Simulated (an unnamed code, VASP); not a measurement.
**Two plane-wave programs on Se**

```
CELL_PARAMETERS angstrom
3.59039 0.00000 0.00000
0.00000 3.59039 0.00000
0.00000 0.00000 4.76720
ATOMIC_POSITIONS crystal
Se 0.00000 0.50000 0.92064
Se 0.50000 0.00000 0.07936
```

Alike in both runs: functional PBE; k mesh 6 × 6 × 4; occupations gaussian, width 0.1 eV; no spin polarisation.

The unnamed code relaxed the structure, and its values are those at the end. VASP's run is a single point on that final structure, the one shown.

|  | VASP | unnamed code |
| --- | --- | --- |
| version | VASP 6.6.1 | unnamed code |
| potentials or method | VASP PAW PBE potentials, release 64 (Se) | scalar-relativistic, plane waves, PAW |
| plane-wave cutoff (eV) | 520 | 420 |
| valence electrons in the cell | 12 | 32 |

|  | VASP | unnamed code | unnamed code less VASP |
| --- | --- | --- | --- |
| gap on the k mesh at the Fermi level (eV) | 0.48 | 0.48 | +0.001 |
| least direct gap on the mesh (eV) | 1.14 | 1.13 | -0.007 |
| pressure (GPa) | 0.1 | 0.0 | -0.03 |
| rms of the force components (eV/Å) | 0.002 | 0.004 | +0.0023 |

The functional is the same, so the differences come from potentials, cutoffs and numerics. VASP's potentials hold 12 valence electrons a cell and the unnamed code's 32, so a difference there can come from the potentials and not from the codes.

Cost of the runs:

|  | unnamed code | VASP |
| --- | --- | --- |
| wall time | 33 s | not given |
| run on | 1 thread | 1 core |
| processor | Intel Xeon at 2.5 GHz (Skylake/Cascade Lake) | Intel Xeon 6975P-C (Granite Rapids) |
| launch command | `dft run input.yaml --threads 1 --pin off --max-ram 2560MiB --backend cpu --events-out ev --progress --plain --runs-dir out` | `mpirun -np 1 vasp_std > vasp.out` |

Each run was timed once on a shared host, so it is rough. The unnamed code's time covers its whole relaxation, of 8 steps. The unnamed code was a development build. These times show the scale of the cost.
